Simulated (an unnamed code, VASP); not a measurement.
One calculation of WC, two programs

```
W C
1.0
     0.00000    2.19268    2.19268
     2.19268    0.00000    2.19268
     2.19268    2.19268    0.00000
W C
1 1
Direct
  0.98005 0.98005 0.01995
  0.50000 0.50000 0.50000
```

Change from the starting cell: all W atoms moved +0.087 Å, as atom 1 towards its neighbour atom 2 (C) at 2.193 Å.

Alike in both runs: task single point; functional PBEsol; k mesh 18 × 18 × 18; occupations gaussian, width 0.15 eV; no spin polarisation.

|  | VASP | unnamed code |
| --- | --- | --- |
| version | VASP 6.6.1 | unnamed code |
| potentials or method | VASP PAW PBE potentials, release 64 (W_sv, C) | scalar-relativistic, plane waves, PAW |
| plane-wave cutoff (eV) | 520 | 420 |
| valence electrons in the cell | 18 | 18 |

```tsv
	VASP	unnamed code	unnamed code less VASP
gap on the k mesh at the Fermi level (eV)	none	none	-
pressure (GPa)	-7.9	-8.9	-1.00
traceless stress, the component that is largest in VASP (GPa)	2.76	2.74	-0.028
rms of the force components (eV/Å)	0.340	0.335	-0.0051
```

VASP's potentials were made for PBE, not for PBEsol. Atom by atom the forces differ by 0.005 eV/Å (rms over components). A gap of «none» marks a metal or a gap that the smearing closes.

Spin-orbit coupling is off throughout.

Cost of the runs:

|  | VASP | unnamed code |
| --- | --- | --- |
| wall time | not given | 8.3 s |
| run on | 1 core | 1 thread |
| processor | Intel Xeon Platinum 8488C (Sapphire Rapids) | not recorded |
| launch command | `mpirun -np 1 vasp_std > vasp.out` | `dft run input.yaml --threads 1 --pin off --max-ram 1228MiB --backend cpu --events-out ev --progress --plain --runs-dir out` |

Each run was timed once on a shared host, so it is rough. A time includes anything else that the run computed. The unnamed code was a development build. These times show the scale of the cost.
